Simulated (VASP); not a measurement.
# C (Fd-3m) in VASP: notebook

C is run at these levels: PBEsol; tasks: single point, relaxation of cell and atoms.

All numbers are computed with VASP 6.6.1; they aren't measurements. Logs are shortened: lines on timing, memory, paths and dates and some standing lists are left out, and cuts for length are marked.

## Step 1: The cell of the first run

It takes space group Fd-3m (No. 227, cubic). The conventional cell has a = 3.554 Å, b = 3.554 Å, c = 3.554 Å, α = 90.00°, β = 90.00°, γ = 90.00°. C (site symmetry -43m) has 4 C at 1.54 Å within 2.1 Å.

## Step 2: Single point, PBEsol

Contents of INCAR:

```
SYSTEM = C
PREC = Accurate ; ENCUT = 520
EDIFF = 1E-6 ; ISMEAR = 0
SIGMA = 0.02 ; LREAL = .False.
LASPH = .True. ; NELM = 100
ALGO = Normal ; ISIF = 2
LWAVE = .False. ; LCHARG = .False.
GGA = PS ; NBANDS = 11
```

Contents of KPOINTS:

```
Automatic mesh
0
Gamma
  12 12 12
  0 0 0
```

Contents of POSCAR:

```
C
1.0
    0.0000000000      1.7769210200      1.7769210200
    1.7769210200      0.0000000000      1.7769210200
    1.7769210200      1.7769210200      0.0000000000
C
2
Direct
    0.5000000000      0.5000000000      0.5000000000
    0.7500000000      0.7500000000      0.7500000000
```

Potentials or basis: VASP PAW PBE potentials, release 64 (C).

Run with:

```sh
$ cat potpaw_PBE.64/C/POTCAR > POTCAR
$ mpirun -np 1 vasp_std > vasp.out
```

OUTCAR:

```text
SYSTEM = C
   PREC = Accurate
   ENCUT = 520
   EDIFF = 1E-6
   ISMEAR = 0
   LREAL = .False.
   LASPH = .True.
   NELM = 100
   ISIF = 2
   GGA = PS

 ion  position               nearest neighbor table
   1  0.500  0.500  0.500-   2 1.54   2 1.54   2 1.54   2 1.54
   2  0.750  0.750  0.750-   1 1.54   1 1.54   1 1.54   1 1.54

  LATTYP: Found a face centered cubic cell.
 ALAT       =     3.5538420400

  Lattice vectors:

 A1 = (   0.0000000000,   1.7769210200,   1.7769210200)
 A2 = (   1.7769210200,   0.0000000000,   1.7769210200)
 A3 = (   1.7769210200,   1.7769210200,   0.0000000000)

Analysis of symmetry for initial positions (statically):
=====================================================================
 Subroutine PRICEL returns:
 Original cell was already a primitive cell.

 Routine SETGRP: Setting up the symmetry group for a
 face centered cubic supercell.

 Subroutine GETGRP returns: Found 48 space group operations
 (whereof 24 operations were pure point group operations)
 out of a pool of 48 trial point group operations.

The static configuration has the point symmetry T_d .
 The point group associated with its full space group is O_h .

Analysis of symmetry for dynamics (positions and initial velocities):
=====================================================================
 Subroutine PRICEL returns:
 Original cell was already a primitive cell.

 Routine SETGRP: Setting up the symmetry group for a
 face centered cubic supercell.

 Subroutine GETGRP returns: Found 48 space group operations
 (whereof 24 operations were pure point group operations)
 out of a pool of 48 trial point group operations.

The dynamic configuration has the point symmetry T_d .
 The point group associated with its full space group is O_h .

 Subroutine INISYM returns: Found 48 space group operations
 (whereof 24 operations are pure point group operations),
 and found     1 'primitive' translations

----------------------------------------------------------------------------------------

                                     Primitive cell

  volume of cell :      11.2211

  direct lattice vectors                    reciprocal lattice vectors
     0.000000000  1.776921020  1.776921020    -0.281385607  0.281385607  0.281385607
     1.776921020  0.000000000  1.776921020     0.281385607 -0.281385607  0.281385607
     1.776921020  1.776921020  0.000000000     0.281385607  0.281385607 -0.281385607

  length of vectors
     2.512945806  2.512945806  2.512945806     0.487374168  0.487374168  0.487374168

  position of ions in fractional coordinates (direct lattice)
     0.500000000  0.500000000  0.500000000
     0.750000000  0.750000000  0.750000000

  ion indices of the primitive-cell ions
   primitive index   ion index
                 1           1
                 2           2

----------------------------------------------------------------------------------------

 KPOINTS: Automatic mesh

Automatic generation of k-mesh.
 Grid dimensions read from file:
 generate k-points for:   12   12   12

 Generating k-lattice:

  Cartesian coordinates                     Fractional coordinates (reciprocal lattice)
    -0.023448801  0.023448801  0.023448801     0.083333333  0.000000000  0.000000000
     0.023448801 -0.023448801  0.023448801     0.000000000  0.083333333  0.000000000
     0.023448801  0.023448801 -0.023448801     0.000000000  0.000000000  0.083333333

  Length of vectors
     0.040614514  0.040614514  0.040614514

  Shift w.r.t. Gamma in fractional coordinates (k-lattice)
     0.000000000  0.000000000  0.000000000

 Subroutine IBZKPT returns following result:
 ===========================================

 Found     72 irreducible k-points:

 Following reciprocal coordinates:
            Coordinates               Weight
  0.000000  0.000000  0.000000      1.000000
  0.083333  0.000000  0.000000      8.000000
  0.166667  0.000000  0.000000      8.000000
  0.250000  0.000000  0.000000      8.000000
  0.333333  0.000000  0.000000      8.000000
  0.416667  0.000000  0.000000      8.000000
[... 16 lines left out ...]
  0.500000  0.166667  0.000000     24.000000
 -0.416667  0.166667  0.000000     24.000000
 [... further k-points ...]
   k-points           NKPTS =     72   k-points in BZ     NKDIM =     72   number of bands    NBANDS=     11
   number of dos      NEDOS =    301   number of ions     NIONS =      2
   total plane-waves  NPLWV =   8000
   dimension x,y,z NGX =    20 NGY =   20 NGZ =   20
   dimension x,y,z NGXF=    40 NGYF=   40 NGZF=   40
   ions per type =               2
   NGX,Y,Z   is equivalent  to a cutoff of  13.23, 13.23, 13.23 a.u.
   NGXF,Y,Z  is equivalent  to a cutoff of  26.46, 26.46, 26.46 a.u.
 SYSTEM =  C
   PREC   = accura    normal or accurate (medium, high low for compatibility)
   ISTART =      0    job   : 0-new  1-cont  2-samecut
   ICHARG =      2    charge: 1-file 2-atom 10-const
   ISPIN  =      1    spin polarized calculation?
   LNONCOLLINEAR =      F non collinear calculations
   LSORBIT =      F    spin-orbit coupling
   LASPH  =      T    aspherical Exc in radial PAW
   ENCUT  =  520.0 eV  38.22 Ry    6.18 a.u.   4.67  4.67  4.67*2*pi/ulx,y,z
   NELM   =    100;   NELMIN=  2; NELMDL= -5     # of ELM steps
   EDIFF  = 0.1E-05   stopping-criterion for ELM
   LREAL  =      F    real-space projection
   EDIFFG = 0.1E-04   stopping-criterion for IOM
   NSW    =      0    number of steps for IOM
   IBRION =     -1    ionic relax: 0-MD 1-quasi-New 2-CG
   NFREE  =      0    steps in history (QN), initial steepest desc. (CG)
   ISIF   =      2    stress and relaxation
   ISYM   =      2    0-nonsym 1-usesym 2-fastsym
   POTIM  = 0.5000    time-step for ionic-motion
   TEBEG  =    0.0;   TEEND  =   0.0 temperature during run
   PSTRESS=    0.0 pullay stress
   NELECT =       8.0000    total number of electrons
   NUPDOWN=      -1.0000    fix difference up-down
   EMIN   =  10.00;   EMAX   =-10.00  energy-range for DOS
   EFERMI =   0.00;   METHOD = LEGACY
   ISMEAR =     0;   SIGMA  =   0.02  broadening in eV -4-tet -1-fermi 0-gaus
   EFERMI_NEDOS =   21; number of points for ismear=-14 and -15
   IALGO  =     38    algorithm
   IMIX   =      4    mixing-type and parameters
     AMIX     =   0.40;   BMIX     =  1.00
     AMIX_MAG =   1.60;   BMIX_MAG =  1.00
  volume/ion in A,a.u.               =       5.61        37.86
  Fermi-wavevector in a.u.,A,eV,Ry     =   1.462492  2.763708 29.101251  2.138882
  Thomas-Fermi vector in A             =   2.578699
   LORBIT       =      0    0 simple, 1 ext, 2 COOP (PROOUT), +10 PAW based schemes
   GGA     = PS    functional components
   LHFCALC =     F    Hartree Fock is set to
   AEXX    =    0.0000 exact exchange contribution
   IVDW    =     0    specifies the selected vdW correction
   LEPSILON=     F    determine dielectric tensor
   LRPA    =     F    only Hartree local field effects (RPA)
 non-spin polarized calculation
 Gauss-broadening in eV      SIGMA  =   0.02
  energy-cutoff  :      520.00
  volume of cell :       11.22
 maximum number of plane-waves:       311
   NGX =  9   NGY =  9   NGZ =  9

 number of electron       7.9999999 magnetization

 Free energy of the ion-electron system (eV)
  ---------------------------------------------------
  ext. energy  EPLUGINS =         0.00000000
  ---------------------------------------------------
  free energy    TOTEN  =       -19.24970246 eV

  energy without entropy =      -19.24970246  energy(sigma->0) =      -19.24970246

 E-fermi :  10.0320     XC(G=0): -13.4866

 val. band max:        9.8673402909   @ k =   0.0000   0.0000   0.0000
 cond. band min:      13.9278427315   @ k =   0.3333   0.3333   0.0000
 fundamental gap:      4.0605024406
 Fermi energy:        10.0320004600

 k-point     1 :       0.0000    0.0000    0.0000
  band No.  band energies     occupation
      1     -11.8014      2.00000
      2       9.8673      2.00000
      3       9.8673      2.00000
      4       9.8673      2.00000
      5      15.4363      0.00000
      6      15.4363      0.00000
      7      15.4363      0.00000
      8      23.4845      0.00000
      9      28.9651      0.00000
     10      36.4553      0.00000
     11      36.4554      0.00000

 k-point     2 :       0.0833    0.0000    0.0000
  band No.  band energies     occupation
      1     -11.6070      2.00000
      2       8.6215      2.00000
      3       9.5377      2.00000
      4       9.5377      2.00000
      5      15.8678      0.00000
      6      15.8678      0.00000
      7      16.1692      0.00000
      8      23.6312      0.00000
      9      29.2929      0.00000
     10      34.2086      0.00000
     11      34.2086      0.00000

 k-point     3 :       0.1667    0.0000    0.0000
  band No.  band energies     occupation
      1     -11.0264      2.00000
      2       6.0596      2.00000
      3       8.8249      2.00000
      4       8.8249      2.00000
      5      16.7993      0.00000
      6      16.7993      0.00000
      7      17.2914      0.00000
      8      24.0471      0.00000
      9      29.9785      0.00000
     10      32.5887      0.00000
     11      32.5887      0.00000
[... 267 lines left out ...]
 k-point    23 :       0.5000    0.1667    0.0000
  band No.  band energies     occupation
      1      -5.9596      2.00000
      2      -2.3054      2.00000
      3       4.8183      2.00000
      4       5.8357      2.00000
      5      16.8920      0.00000
      6      20.6068      0.00000
      7      21.2152      0.00000
      8      24.1387      0.00000
      9      29.9256      0.00000
     10      33.7512      0.00000
     11      36.4445      0.00000

 k-point    24 :      -0.4167    0.1667    0.0000
  band No.  band energies     occupation
      1      -5.5085      2.00000
      2      -2.8441      2.00000
      3       4.3213      2.00000
      4       6.2221      2.00000
      5      17.3352      0.00000
      6      20.1105      0.00000
      7      21.1875      0.00000
      8      25.3362      0.00000
      9      29.2212      0.00000
     10      34.0070      0.00000
     11      34.4764      0.00000

 [... further k-points ...]

------------------------ aborting loop because EDIFF is reached ----------------------------------------

  FORCE on cell =-STRESS in cart. coord.  units (eV):
  Direction    XX          YY          ZZ          XY          YZ          ZX
  --------------------------------------------------------------------------------------
  -------------------------------------------------------------------------------------
  Total        0.0764041      0.0764041      0.0764041     -0.0000000      0.0000000      0.0000000
  in kB       10.9092015     10.9092015     10.9092015     -0.0000000      0.0000000      0.0000000
  external PRESSURE =      10.9092015 kB  Pullay stress =       0.0000000 kB

 VOLUME and BASIS-vectors are now :
 -----------------------------------------------------------------------------
  energy-cutoff  :      520.00
  volume of cell :       11.22
      direct lattice vectors                 reciprocal lattice vectors
     0.000000000  1.776921020  1.776921020    -0.281385607  0.281385607  0.281385607
     1.776921020  0.000000000  1.776921020     0.281385607 -0.281385607  0.281385607
     1.776921020  1.776921020  0.000000000     0.281385607  0.281385607 -0.281385607

 POSITION                                       TOTAL-FORCE (eV/Angst)
 -----------------------------------------------------------------------------------
      1.77692      1.77692      1.77692         0.000000      0.000000      0.000000
      2.66538      2.66538      2.66538        -0.000000     -0.000000     -0.000000
 -----------------------------------------------------------------------------------
    total drift:                                0.000000     -0.000000      0.000000

  FREE ENERGIE OF THE ION-ELECTRON SYSTEM (eV)
  ---------------------------------------------------
  free  energy   TOTEN  =       -19.2497024577 eV

  energy  without entropy=      -19.2497024577  energy(sigma->0) =      -19.24970246
```

Wall time 3.4 s (1 thread of Intel Xeon 6975P-C (Granite Rapids), shared host); peak memory 0.12 GiB.

Results:

* Free energy: -19.2497 eV
* Pressure: 1.1 GPa
* Band gap on the k mesh: 4.06 eV, indirect (least direct gap 5.57 eV)

Caveat: the PAW data sets were made with another functional, which shifts forces and pressure a little. PBEsol gaps usually lie below the measured ones, often by a third to a half.

(Part 1 of 2 ends here.)
